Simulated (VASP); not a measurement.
# Sc3Al (P-4m2) in VASP: notebook

Runs on Sc3Al. Level: PBEsol. Tasks: single point.

All numbers are computed with VASP 6.6.1; they aren't measurements. Logs are shortened: lines on timing, memory, paths and dates and some standing lists are left out, and cuts for length are marked.

**1. The cell of the first run**

Symmetry: P-4m2, No. 115, tetragonal system. The conventional cell has a = 4.375 Å, b = 4.375 Å, c = 4.375 Å, α = 90.00°, β = 90.00°, γ = 90.00°. Within 3.9 Å of Sc (site symmetry -4m2) lie 8 Sc at 2.96 to 3.24 Å and 4 Al at 3.09 Å. Sc (site symmetry 2mm) has 8 Sc at 2.96 to 3.24 Å and 4 Al at 2.96 to 3.24 Å within 3.9 Å. Within 3.9 Å of Al (site symmetry -4m2) lie 12 Sc at 2.96 to 3.24 Å.

**2. Single point, PBEsol (atoms displaced along a vibrational mode)**

The input, INCAR:

```
  ALGO = Fast
  EDIFF = 1E-6
  ENCUT = 520
  GGA = PS
  ISIF = 2
  ISMEAR = 0
  LASPH = T
  LCHARG = F
  LREAL = F
  LWAVE = F
  NBANDS = 26
  NELM = 80
  PREC = Accurate
  SIGMA = 0.15
```

The input, KPOINTS:

```
k-points
0
Gamma
  12 12 12
```

The input, POSCAR:

```
Sc3Al
1.0
    4.3747949987      0.0000000000      0.0000000000
    0.0000000000      4.3747949987      0.0000000000
    0.0000000000      0.0000000000      4.3747949987
Sc Al
3 1
Direct
    0.5000000000      0.0000000000      0.5000000000
    0.0000000000      0.4542835721      0.5000000000
    0.5000000000      0.5457164279      0.0000000000
    0.0000000000      0.0000000000      0.0000000000
```

Potentials or basis: VASP PAW PBE potentials, release 64 (Sc_sv, Al).

On the command line:

```bash
cat potpaw_PBE.64/Sc_sv/POTCAR potpaw_PBE.64/Al/POTCAR > POTCAR
mpirun -np 1 vasp_std > vasp.out
```

OUTCAR:

```text
EDIFF = 1E-6
   ENCUT = 520
   GGA = PS
   ISIF = 2
   ISMEAR = 0
   LASPH = T
   LREAL = F
   NELM = 80
   PREC = Accurate

 ion  position               nearest neighbor table
   1  0.500  0.000  0.500-   2 2.96   3 2.96   3 2.96   2 2.96   4 3.09   4 3.09   4 3.09   4 3.09
                             3 3.24   3 3.24   2 3.24   2 3.24
   2  0.000  0.454  0.500-   1 2.96   4 2.96   4 2.96   1 2.96   3 3.12   3 3.12   3 3.12   3 3.12
                             1 3.24   4 3.24   1 3.24   4 3.24
   3  0.500  0.546  0.000-   1 2.96   4 2.96   1 2.96   4 2.96   2 3.12   2 3.12   2 3.12   2 3.12
                             1 3.24   4 3.24   1 3.24   4 3.24
   4  0.000  0.000  0.000-   2 2.96   3 2.96   2 2.96   3 2.96   1 3.09   1 3.09   1 3.09   1 3.09
                             3 3.24   3 3.24   2 3.24   2 3.24

  LATTYP: Found a simple cubic cell.
 ALAT       =     4.3747949987

  Lattice vectors:

 A1 = (   4.3747949987,   0.0000000000,   0.0000000000)
 A2 = (   0.0000000000,   4.3747949987,   0.0000000000)
 A3 = (   0.0000000000,   0.0000000000,   4.3747949987)

Analysis of symmetry for initial positions (statically):
=====================================================================
 Subroutine PRICEL returns:
 Original cell was already a primitive cell.

 Routine SETGRP: Setting up the symmetry group for a
 simple cubic supercell.

 Subroutine GETGRP returns: Found  8 space group operations
 (whereof  8 operations were pure point group operations)
 out of a pool of 48 trial point group operations.

The static configuration has the point symmetry D_2d.

Analysis of symmetry for dynamics (positions and initial velocities):
=====================================================================
 Subroutine PRICEL returns:
 Original cell was already a primitive cell.

 Routine SETGRP: Setting up the symmetry group for a
 simple cubic supercell.

 Subroutine GETGRP returns: Found  8 space group operations
 (whereof  8 operations were pure point group operations)
 out of a pool of 48 trial point group operations.

The dynamic configuration has the point symmetry D_2d.

 Subroutine INISYM returns: Found  8 space group operations
 (whereof  8 operations are pure point group operations),
 and found     1 'primitive' translations

----------------------------------------------------------------------------------------

                                     Primitive cell

  volume of cell :      83.7285

  direct lattice vectors                    reciprocal lattice vectors
     4.374794999  0.000000000  0.000000000     0.228582139  0.000000000  0.000000000
     0.000000000  4.374794999  0.000000000     0.000000000  0.228582139  0.000000000
     0.000000000  0.000000000  4.374794999     0.000000000  0.000000000  0.228582139

  length of vectors
     4.374794999  4.374794999  4.374794999     0.228582139  0.228582139  0.228582139

  position of ions in fractional coordinates (direct lattice)
     0.500000000  0.000000000  0.500000000
     0.000000000  0.454283572  0.500000000
     0.500000000  0.545716428  0.000000000
     0.000000000  0.000000000  0.000000000

  ion indices of the primitive-cell ions
   primitive index   ion index
                 1           1
                 2           2
                 3           3
                 4           4

----------------------------------------------------------------------------------------

 KPOINTS: k-points

Automatic generation of k-mesh.
 Grid dimensions read from file:
 generate k-points for:   12   12   12

 Generating k-lattice:

  Cartesian coordinates                     Fractional coordinates (reciprocal lattice)
     0.019048512  0.000000000  0.000000000     0.083333333  0.000000000  0.000000000
     0.000000000  0.019048512  0.000000000     0.000000000  0.083333333  0.000000000
     0.000000000  0.000000000  0.019048512     0.000000000  0.000000000  0.083333333

  Length of vectors
     0.019048512  0.019048512  0.019048512

  Shift w.r.t. Gamma in fractional coordinates (k-lattice)
     0.000000000  0.000000000  0.000000000

 Subroutine IBZKPT returns following result:
 ===========================================

 Found    196 irreducible k-points:

 Following reciprocal coordinates:
            Coordinates               Weight
  0.000000  0.000000  0.000000      1.000000
  0.083333  0.000000  0.000000      4.000000
  0.000000  0.083333  0.000000      2.000000
  0.166667  0.000000  0.000000      4.000000
  0.000000  0.166667  0.000000      2.000000
  0.250000  0.000000  0.000000      4.000000
[... 16 lines left out ...]
  0.000000  0.333333  0.083333      8.000000
  0.083333  0.000000  0.333333      8.000000
 [... further k-points ...]
   k-points           NKPTS =    196   k-points in BZ     NKDIM =    196   number of bands    NBANDS=     26
   number of dos      NEDOS =    301   number of ions     NIONS =      4
   total plane-waves  NPLWV =  46656
   dimension x,y,z NGX =    36 NGY =   36 NGZ =   36
   dimension x,y,z NGXF=    72 NGYF=   72 NGZF=   72
   ions per type =               3   1
   NGX,Y,Z   is equivalent  to a cutoff of  13.68, 13.68, 13.68 a.u.
   NGXF,Y,Z  is equivalent  to a cutoff of  27.36, 27.36, 27.36 a.u.
 SYSTEM =  unknown system
   PREC   = accura    normal or accurate (medium, high low for compatibility)
   ISTART =      0    job   : 0-new  1-cont  2-samecut
   ICHARG =      2    charge: 1-file 2-atom 10-const
   ISPIN  =      1    spin polarized calculation?
   LNONCOLLINEAR =      F non collinear calculations
   LSORBIT =      F    spin-orbit coupling
   LASPH  =      T    aspherical Exc in radial PAW
   ENCUT  =  520.0 eV  38.22 Ry    6.18 a.u.   8.13  8.13  8.13*2*pi/ulx,y,z
   NELM   =     80;   NELMIN=  2; NELMDL= -5     # of ELM steps
   EDIFF  = 0.1E-05   stopping-criterion for ELM
   LREAL  =      F    real-space projection
   EDIFFG = 0.1E-04   stopping-criterion for IOM
   NSW    =      0    number of steps for IOM
   IBRION =     -1    ionic relax: 0-MD 1-quasi-New 2-CG
   NFREE  =      0    steps in history (QN), initial steepest desc. (CG)
   ISIF   =      2    stress and relaxation
   ISYM   =      2    0-nonsym 1-usesym 2-fastsym
   POTIM  = 0.5000    time-step for ionic-motion
   TEBEG  =    0.0;   TEEND  =   0.0 temperature during run
   PSTRESS=    0.0 pullay stress
   NELECT =      36.0000    total number of electrons
   NUPDOWN=      -1.0000    fix difference up-down
   EMIN   =  10.00;   EMAX   =-10.00  energy-range for DOS
   EFERMI =   0.00;   METHOD = LEGACY
   ISMEAR =     0;   SIGMA  =   0.15  broadening in eV -4-tet -1-fermi 0-gaus
   EFERMI_NEDOS =   21; number of points for ismear=-14 and -15
   IALGO  =     68    algorithm
   IMIX   =      4    mixing-type and parameters
     AMIX     =   0.40;   BMIX     =  1.00
     AMIX_MAG =   1.60;   BMIX_MAG =  1.00
  volume/ion in A,a.u.               =      20.93       141.26
  Fermi-wavevector in a.u.,A,eV,Ry     =   1.235619  2.334982 20.772758  1.526755
  Thomas-Fermi vector in A             =   2.370261
   LORBIT       =      0    0 simple, 1 ext, 2 COOP (PROOUT), +10 PAW based schemes
   GGA     = PS    functional components
   LHFCALC =     F    Hartree Fock is set to
   AEXX    =    0.0000 exact exchange contribution
   IVDW    =     0    specifies the selected vdW correction
   LEPSILON=     F    determine dielectric tensor
   LRPA    =     F    only Hartree local field effects (RPA)
 non-spin polarized calculation
 RMM-DIIS sequential band-by-band and
 Gauss-broadening in eV      SIGMA  =   0.15
  energy-cutoff  :      520.00
  volume of cell :       83.73
 maximum number of plane-waves:      2301
 NGX is ok and might be reduce to    36

 number of electron      35.9999996 magnetization

 Free energy of the ion-electron system (eV)
  ---------------------------------------------------
  ext. energy  EPLUGINS =         0.00000000
  ---------------------------------------------------
  free energy    TOTEN  =       -24.73165854 eV

  energy without entropy =      -24.66888944  energy(sigma->0) =      -24.70027399

 E-fermi :   4.8618     XC(G=0): -10.3543

 val. band max:        4.8588736294   @ k =   0.2500   0.1667   0.0833
 cond. band min:       4.8649016269   @ k =   0.4167   0.1667   0.0833
 fundamental gap:      0.0060279975
 Fermi energy:         4.8618323058

 k-point     1 :       0.0000    0.0000    0.0000
  band No.  band energies     occupation
      1     -44.2719      2.00000
      2     -44.1630      2.00000
      3     -44.1288      2.00000
      4     -23.2008      2.00000
      5     -23.2008      2.00000
      6     -23.1867      2.00000
[... 18 lines left out ...]
     25       7.3573      0.00000
     26       8.2245      0.00000

 k-point     2 :       0.0833    0.0000    0.0000
  band No.  band energies     occupation
      1     -44.2700      2.00000
      2     -44.1642      2.00000
      3     -44.1294      2.00000
      4     -23.1997      2.00000
      5     -23.1968      2.00000
      6     -23.1782      2.00000
[... 18 lines left out ...]
     25       7.4403      0.00000
     26       8.1479      0.00000

 k-point     3 :       0.0000    0.0833    0.0000
  band No.  band energies     occupation
      1     -44.2701      2.00000
      2     -44.1643      2.00000
      3     -44.1293      2.00000
      4     -23.1963      2.00000
      5     -23.1963      2.00000
      6     -23.1804      2.00000
[... 18 lines left out ...]
     25       7.2989      0.00000
     26       8.1452      0.00000

 k-point     4 :       0.1667    0.0000    0.0000
  band No.  band energies     occupation
      1     -44.2646      2.00000
      2     -44.1681      2.00000
      3     -44.1309      2.00000
      4     -23.1931      2.00000
      5     -23.1853      2.00000
      6     -23.1570      2.00000
[... 18 lines left out ...]
     25       7.6357      0.00000
     26       7.9779      0.00000

 k-point     5 :       0.0000    0.1667    0.0000
  band No.  band energies     occupation
      1     -44.2651      2.00000
      2     -44.1680      2.00000
      3     -44.1305      2.00000
      4     -23.1837      2.00000
      5     -23.1837      2.00000
      6     -23.1618      2.00000
[... 18 lines left out ...]
     25       7.4122      0.00000
     26       7.9591      0.00000

 k-point     6 :       0.2500    0.0000    0.0000
  band No.  band energies     occupation
      1     -44.2563      2.00000
      2     -44.1747      2.00000
      3     -44.1325      2.00000
      4     -23.1804      2.00000
      5     -23.1682      2.00000
      6     -23.1264      2.00000
[... 427 lines left out ...]
 k-point    21 :       0.0833    0.0000    0.2500
  band No.  band energies     occupation
      1     -44.2546      2.00000
      2     -44.1752      2.00000
      3     -44.1335      2.00000
      4     -23.1839      2.00000
      5     -23.1642      2.00000
      6     -23.1167      2.00000
[... 18 lines left out ...]
     25       7.6682      0.00000
     26       7.9049      0.00000

 k-point    22 :       0.3333    0.0833    0.0000
  band No.  band energies     occupation
      1     -44.2445      2.00000
      2     -44.1840      2.00000
      3     -44.1348      2.00000
      4     -23.1694      2.00000
      5     -23.1442      2.00000
      6     -23.0822      2.00000
[... 18 lines left out ...]
     25       7.7683      0.00000
     26       8.1537      0.00000

 k-point    23 :       0.0000    0.3333    0.0833
  band No.  band energies     occupation
      1     -44.2463      2.00000
      2     -44.1831      2.00000
      3     -44.1339      2.00000
      4     -23.1525      2.00000
      5     -23.1384      2.00000
      6     -23.0813      2.00000
[... 18 lines left out ...]
     25       7.4253      0.00000
     26       7.5102      0.00000

 k-point    24 :       0.0833    0.0000    0.3333
  band No.  band energies     occupation
      1     -44.2443      2.00000
      2     -44.1839      2.00000
      3     -44.1351      2.00000
      4     -23.1687      2.00000
      5     -23.1435      2.00000
      6     -23.0818      2.00000
[... 18 lines left out ...]
     25       7.6271      0.00000
     26       8.1328      0.00000

 [... further k-points ...]

------------------------ aborting loop because EDIFF is reached ----------------------------------------

  FORCE on cell =-STRESS in cart. coord.  units (eV):
  Direction    XX          YY          ZZ          XY          YZ          ZX
  --------------------------------------------------------------------------------------
  -------------------------------------------------------------------------------------
  Total        0.3036306      0.3765006      0.3036306      0.0000000      0.0000000      0.0000000
  in kB        5.8100928      7.2044886      5.8100928      0.0000000      0.0000000      0.0000000
  external PRESSURE =       6.2748914 kB  Pullay stress =       0.0000000 kB

 VOLUME and BASIS-vectors are now :
 -----------------------------------------------------------------------------
  energy-cutoff  :      520.00
  volume of cell :       83.73
      direct lattice vectors                 reciprocal lattice vectors
     4.374794999  0.000000000  0.000000000     0.228582139  0.000000000  0.000000000
     0.000000000  4.374794999  0.000000000     0.000000000  0.228582139  0.000000000
     0.000000000  0.000000000  4.374794999     0.000000000  0.000000000  0.228582139

 POSITION                                       TOTAL-FORCE (eV/Angst)
 -----------------------------------------------------------------------------------
      2.18740      0.00000      2.18740         0.000000      0.000000      0.000000
      0.00000      1.98740      2.18740        -0.000000      1.202708      0.000000
      2.18740      2.38740      0.00000        -0.000000     -1.202708     -0.000000
      0.00000      0.00000      0.00000         0.000000      0.000000      0.000000
 -----------------------------------------------------------------------------------
    total drift:                                0.000000      0.000000     -0.000000

  FREE ENERGIE OF THE ION-ELECTRON SYSTEM (eV)
  ---------------------------------------------------
  free  energy   TOTEN  =       -24.7316585375 eV

  energy  without entropy=      -24.6688894384  energy(sigma->0) =      -24.70027399
```

Run time: 8 min. Hardware: 1 thread of Intel Xeon Platinum 8375C at 2.90GHz (Ice Lake), shared host; peak memory 0.47 GiB.

What came out:

```
Free energy            : -24.7317 eV
Pressure               : 0.6 GPa
Largest force          : 1.203 eV/Å
Band gap on the k mesh : zero (bands 18 and 19 overlap by 1.40 eV)
```

Forces in eV/Å, atoms in the order of the input:
```
Sc   0.000  0.000  0.000
Sc   0.000  1.203  0.000
Sc   0.000 -1.203  0.000
Al   0.000  0.000  0.000
```

Levels at points of the mesh, in eV from the Fermi level:
```tsv
k point	band 15	band 16	band 17	band 18	band 19	band 20	band 21	band 22
(0.00, 0.00, 0.00)	-1.17	-1.00	-0.42	-0.38	-0.38	0.64	0.64	0.68
(0.50, 0.00, 0.00)	-1.41	-0.94	-0.87	-0.04	0.34	0.92	1.03	1.30
(0.00, 0.50, 0.00)	-1.31	-0.80	-0.80	0.11	0.19	0.91	0.91	1.50
(0.50, 0.50, 0.00)	-2.81	-1.48	-1.09	0.19	0.39	0.46	1.04	1.22
(0.50, 0.00, 0.50)	-2.84	-1.45	-0.85	0.34	0.59	0.59	1.08	1.08
(0.50, 0.50, 0.50)	-1.57	-1.43	-1.11	-1.06	-1.06	0.44	1.41	1.55
```

Caveat: the cell differs from its parent crystal (atoms displaced along a vibrational mode); the PAW data sets were made with another functional, which shifts forces and pressure a little.

**3. Single point, PBEsol (atoms displaced along a vibrational mode)**

The input, INCAR:

```
SYSTEM = Sc3Al
PREC = Accurate
ENCUT = 520
EDIFF = 1E-7
ISMEAR = 0
SIGMA = 0.15
LREAL = .FALSE.
LASPH = .TRUE.
NELM = 80
ALGO = Fast
ISIF = 2
LWAVE = .FALSE.
LCHARG = .FALSE.
GGA = PS
NBANDS = 26
```

The input, KPOINTS:

```
regular mesh
0
G
  12 12 12
  0 0 0
```

The input, POSCAR:

```
Sc3Al
1.0
    4.3747949987      0.0000000000      0.0000000000
    0.0000000000      4.3747949987      0.0000000000
    0.0000000000      0.0000000000      4.3747949987
Sc Al
3 1
Direct
    0.5000000000      0.0000000000      0.5000000000
    0.0000000000      0.5342873209      0.5000000000
    0.5000000000      0.4657126791      0.0000000000
    0.0000000000      0.0000000000      0.0000000000
```

Potentials or basis: VASP PAW PBE potentials, release 64 (Sc_sv, Al).

On the command line:

```bash
cat potpaw_PBE.64/Sc_sv/POTCAR potpaw_PBE.64/Al/POTCAR > POTCAR
mpirun -np 1 vasp_std > vasp.out
```

OUTCAR:

```text
SYSTEM = Sc3Al
   PREC = Accurate
   ENCUT = 520
   EDIFF = 1E-7
   ISMEAR = 0
   LREAL = .FALSE.
   LASPH = .TRUE.
   NELM = 80
   ISIF = 2
   GGA = PS

 ion  position               nearest neighbor table
   1  0.500  0.000  0.500-   2 2.99   3 2.99   3 2.99   2 2.99   4 3.09   4 3.09   4 3.09   4 3.09
                             2 3.20   2 3.20   3 3.20   3 3.20
   2  0.000  0.534  0.500-   1 2.99   4 2.99   4 2.99   1 2.99   3 3.11   3 3.11   3 3.11   3 3.11
                             1 3.20   4 3.20   4 3.20   1 3.20
   3  0.500  0.466  0.000-   1 2.99   4 2.99   1 2.99   4 2.99   2 3.11   2 3.11   2 3.11   2 3.11
                             4 3.20   1 3.20   1 3.20   4 3.20
   4  0.000  0.000  0.000-   2 2.99   3 2.99   2 2.99   3 2.99   1 3.09   1 3.09   1 3.09   1 3.09
[... 902 lines left out ...]
  Total        0.2000277      0.2567140      0.2000277      0.0000000     -0.0000000     -0.0000000
  in kB        3.8276100      4.9123240      3.8276100      0.0000000     -0.0000000     -0.0000000
  external PRESSURE =       4.1891814 kB  Pullay stress =       0.0000000 kB

 VOLUME and BASIS-vectors are now :
 -----------------------------------------------------------------------------
  energy-cutoff  :      520.00
  volume of cell :       83.73
      direct lattice vectors                 reciprocal lattice vectors
     4.374794999  0.000000000  0.000000000     0.228582139  0.000000000  0.000000000
     0.000000000  4.374794999  0.000000000     0.000000000  0.228582139  0.000000000
     0.000000000  0.000000000  4.374794999     0.000000000  0.000000000  0.228582139

 POSITION                                       TOTAL-FORCE (eV/Angst)
 -----------------------------------------------------------------------------------
      2.18740      0.00000      2.18740         0.000000      0.000000      0.000000
      0.00000      2.33740      2.18740        -0.000000     -0.898436     -0.000000
      2.18740      2.03740      0.00000        -0.000000      0.898436      0.000000
      0.00000      0.00000      0.00000        -0.000000      0.000000      0.000000
 -----------------------------------------------------------------------------------
    total drift:                                0.000000      0.000000      0.000000

  FREE ENERGIE OF THE ION-ELECTRON SYSTEM (eV)
  ---------------------------------------------------
  free  energy   TOTEN  =       -24.8366785668 eV

  energy  without entropy=      -24.7744170627  energy(sigma->0) =      -24.80554781
```

OSZICAR:

```text
N       E                     dE             d eps       ncg     rms          rms(c)
DAV:   1     0.635598262848E+03    0.63560E+03   -0.16107E+04 10288   0.141E+03
DAV:   2     0.111283441065E+02   -0.62447E+03   -0.61538E+03 13456   0.634E+02
DAV:   3    -0.265522484212E+02   -0.37681E+02   -0.36951E+02 16854   0.201E+02
[... 12 lines left out ...]
RMM:  16    -0.248366776881E+02   -0.28064E-05   -0.27903E-05 16040   0.173E-02    0.943E-03
RMM:  17    -0.248366784254E+02   -0.73722E-06   -0.75070E-06 13300   0.104E-02    0.108E-02
RMM:  18    -0.248366789878E+02   -0.56249E-06   -0.46449E-06 12311   0.939E-03    0.890E-03
RMM:  19    -0.248366786157E+02    0.37213E-06   -0.12895E-06 11087   0.567E-03    0.689E-03
RMM:  20    -0.248366785668E+02    0.48864E-07   -0.73768E-07 10408   0.374E-03
   1 F= -.24836679E+02 E0= -.24805548E+02  d E =-.622615E-01
```

It took 9 min on 1 thread of Intel Xeon Platinum 8375C at 2.90GHz (Ice Lake), shared host; peak memory 0.47 GiB.

Results:

```yaml
Free_energy: -24.8367 eV
Pressure: 0.4 GPa
Largest_force: 0.898 eV/Å
Band_gap_on_the_k_mesh: zero (bands 18 and 19 overlap by 1.37 eV)
```

Forces in eV/Å, atoms in the order of the input:
```
Sc   0.000  0.000  0.000
Sc   0.000 -0.898  0.000
Sc   0.000  0.898  0.000
Al   0.000  0.000  0.000
```

Stress tensor (GPa, compression positive):
```
0.38 0.00 0.00
0.00 0.49 0.00
0.00 0.00 0.38
```

Caveat: the cell differs from its parent crystal (atoms displaced along a vibrational mode); the PAW data sets were made with another functional, which shifts forces and pressure a little.
